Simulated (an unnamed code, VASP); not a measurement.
# One calculation of P, two programs

The input POSCAR:

```
P
1.0
    3.2728107451      0.0000000000      0.0000000000
   -1.6364053726      2.8343372471      0.0000000000
    0.0000000000      0.0000000000     26.1518814016
P
2
Direct
    0.3333333333      0.6666666667      0.3241110472
    0.6666666667      0.3333333333      0.3709036029
```

Contents of INCAR.step1:

```
PREC = Accurate
ENCUT = 520
EDIFF = 1E-5
ISMEAR = 0
SIGMA = 0.01
LREAL = F
LASPH = T
NELM = 60
ALGO = Normal
ISIF = 2
LWAVE = T
LCHARG = F
LDIPOL = T
IDIPOL = 3
DIPOL = 0.5 0.5 0.348
NBANDS = 12
GGA = PE
```

Contents of INCAR.step2:

```
PREC = Accurate
ENCUT = 520
EDIFF = 1E-7
ISMEAR = 0
SIGMA = 0.01
LREAL = F
LASPH = T
NELM = 60
ALGO = Normal
ISIF = 2
LWAVE = F
LCHARG = F
LDIPOL = T
IDIPOL = 3
DIPOL = 0.5 0.5 0.348
GGA = PE
LHFCALC = T
HFSCREEN = 0.2079
PRECFOCK = Normal
NBANDS = 12
ISTART = 1
```

Contents of KPOINTS:

```
Automatic mesh
0
Gamma
  6 6 1
```

Input for the unnamed code:

```yaml
crystal:
  lattice:
    - [3.2728107451, 0.0, 0.0]
    - [-1.6364053726, 2.8343372471, 0.0]
    - [0.0, 0.0, 26.1518814016]
  atoms:
    - { symbol: P, position: [0.3333333333, 0.6666666667, 0.3241110472] }
    - { symbol: P, position: [0.6666666667, 0.3333333333, 0.3709036029] }
  periodic: [true, true, false]
kpoints:
  mp_grid: { grid: [6, 6, 1] }
  band_path:
    path:
      - [0.0, 0.0, 0.0]
      - [0.5, 0.0, 0.0]
      - [0.3333333333, 0.3333333333, 0.0]
      - [0.15625, 0.161458, 0.0]
      - [0.0, 0.359375, 0.0]
      - [0.3, 0.0, 0.0]
    npoints: 1
hamiltonian:
  xc: hse06
scf:
  occupations: { method: fixed }
  n_extra_bands: 4
output:
  forces: true
  stress: true
  eigenvalues: true
```

Alike in both runs: task single point; functional HSE06; k mesh 6 × 6 × 1; no spin polarisation.

|  | VASP | unnamed code |
| --- | --- | --- |
| version | VASP 6.6.1 | unnamed code |
| potentials or method | VASP PAW PBE potentials, release 64 (P) | plane waves, PAW |
| plane-wave cutoff (eV) | 520 | 420 |
| occupations | gaussian, width 0.01 eV | fixed |
| valence electrons in the cell | 10 | 10 |

```tsv
	VASP	unnamed code	unnamed code less VASP
gap on the k mesh at the Fermi level (eV)	2.74	2.70	-0.047
rms of the force components (eV/Å)	0.163	0.088	-0.0746
```

Atom by atom the forces differ by 0.075 eV/Å (rms over components). The unnamed code's warnings: stress exchange threshold loose, stress scf threshold loose.

Run times:

|  | unnamed code | VASP |
| --- | --- | --- |
| wall time | 9.6 s | not given |
| run on | 2 threads | 1 core |
| processor | AMD EPYC 7R13 (Zen 3) | Intel Xeon 8259CL |
| GPUs | 1 NVIDIA H100 GPU | none |
| launch command | not recorded | `mpirun -np 1 vasp_std > vasp.out` |

Each run was timed once on a shared host, so it is rough. A run may also have computed things that aren't shown. The unnamed code was a development build. These times show the scale of the cost.
